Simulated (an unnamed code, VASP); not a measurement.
# In: VASP beside the unnamed code

The input INCAR:

```
SYSTEM = In
AGGAC = 1.0 ; AGGAX = 1.0
ALDAC = 0.0 ; ALDAX = 1.0
ALGO = Normal ; EDIFF = 1E-7
ENCUT = 520 ; GGA = B5
ISIF = 2 ; ISMEAR = -1
LASPH = .True. ; LCHARG = .True.
LELF = .True. ; LREAL = .False.
LVHAR = .True. ; LWAVE = .False.
NBANDS = 26 ; NELM = 80
PREC = Accurate ; SIGMA = 0.1
```

Contents of KPOINTS:

```
k-points
0
Gamma
  8 8 10
  0 0 0
```

Contents of POSCAR:

```
In
1.0
    5.3533417438      0.0000000000      0.0000000000
   -2.6766708719      4.6361299453      0.0000000000
    0.0000000000      0.0000000000      3.3493599381
In
3
Direct
    0.0000000000      0.0000000000      0.0000000000
    0.3333333333      0.6666666667      0.5000000000
    0.6666666667      0.3333333333      0.5000000000
```

Input for the unnamed code:

```yaml
crystal:
  lattice:
    - [5.3533417438, 0.0, 0.0]
    - [-2.6766708719, 4.6361299453, 0.0]
    - [0.0, 0.0, 3.3493599381]
  atoms:
    - { symbol: In, position: [0.0, 0.0, 0.0] }
    - { symbol: In, position: [0.3333333333, 0.6666666667, 0.5] }
    - { symbol: In, position: [0.6666666667, 0.3333333333, 0.5] }
hamiltonian:
  xc: blyp
  pseudopotentials:
    kind: paw
    paw:
      In: "pseudopotentials/In.paw"
basis:
  ecutwfc: 420
  fft_grid_basis: typed
kpoints:
  mp_grid: { grid: [8, 8, 10], shift: [0, 0, 0] }
magnetization:
  spin_polarized: false
scf:
  occupations: { method: fermi_dirac, width: 0.1 }
  lower_state_search: "off"
output:
  stress: true
```

Alike in both runs: task single point; functional BLYP; k mesh 8 × 8 × 10; occupations fermi-dirac, width 0.1 eV; no spin polarisation.

|  | VASP | unnamed code |
| --- | --- | --- |
| version | VASP 6.6.1 | unnamed code |
| potentials or method | VASP PAW PBE potentials, release 64 (In_d) | plane waves (420 eV) with PAW, scalar-relativistic |
| plane-wave cutoff (eV) | 520 | 420 |
| valence electrons in the cell | 39 | 39 |

```tsv
	VASP	unnamed code	unnamed code less VASP
pressure (GPa)	4.1	4.1	+0.01
traceless stress, the component that is largest in VASP (GPa)	-0.39	-0.39	+0.002
```

VASP's potentials were made for PBE, not for BLYP.

Run times:

- unnamed code: 3 s of wall time on 2 threads of an Arm Neoverse V2.

Each time is that of a single run on a shared host, so it is rough. A run may also have computed things that aren't shown. The unnamed code was a development build.
